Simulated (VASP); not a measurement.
The system is CaHN.

```
CELL_PARAMETERS angstrom
3.52222 0.00000 0.00000
0.00000 3.52222 0.00000
0.00000 0.00000 5.40340
ATOMIC_POSITIONS crystal
Ca 0.00000 0.00000 0.04795
Ca 0.50000 0.50000 0.54795
H 0.50000 0.50000 0.14415
H 0.00000 0.00000 0.64415
N 0.00000 0.00000 0.45790
N 0.50000 0.50000 0.95790
```

This cell differs from its parent crystal: strain along c alone, the other axes held: -4.5 %.

```yaml
Program: VASP 6.6.1
Task: relaxation of the atoms
Functional: r2SCAN
Potentials_or_basis: VASP PAW PBE potentials, release 64 (Ca_sv, H, N)
Cutoff: 520 eV
k_mesh: 6 × 6 × 4
Occupations: gaussian, width 0.02 eV
Spin: no spin polarisation
```

At the start: pressure 5.8 GPa; volume 11.17 Å³/atom.

Where does the relaxation end?

Over 5 steps the energy falls by 2.2 meV/atom at a fixed cell; space group I4mm (No. 107, to 0.1 Å) before and after.

Step by step:
```tsv
step	energy change (eV)	largest force (eV/Å)	pressure (GPa)
1	0.0000	0.6779	5.84
2	0.0563	1.6671	3.03
3	-0.0088	0.2063	5.01
4	-0.0127	0.0685	4.81
5	-0.0132	0.0079	4.71
```

Final structure:
```
CELL_PARAMETERS angstrom
3.52222 0.00000 0.00000
0.00000 3.52222 0.00000
0.00000 0.00000 5.40340
ATOMIC_POSITIONS crystal
Ca 0.00000 0.00000 0.04481
Ca 0.50000 0.50000 0.54481
H 0.50000 0.50000 0.14702
H 0.00000 0.00000 0.64702
N 0.00000 0.00000 0.45818
N 0.50000 0.50000 0.95818
```

Caveat: the cell differs from its parent crystal (strain along c alone, the other axes held: -4.5 %); the PAW data sets were made with another functional, which shifts forces and pressure a little.

Cost: the r2SCAN relaxation behind this (6 atoms in its input) took 16 min on one MPI rank of AMD EPYC (Zen 3). Launch command: `mpirun -np 1 vasp_std > vasp.out`. The host was shared, so the time is rough.
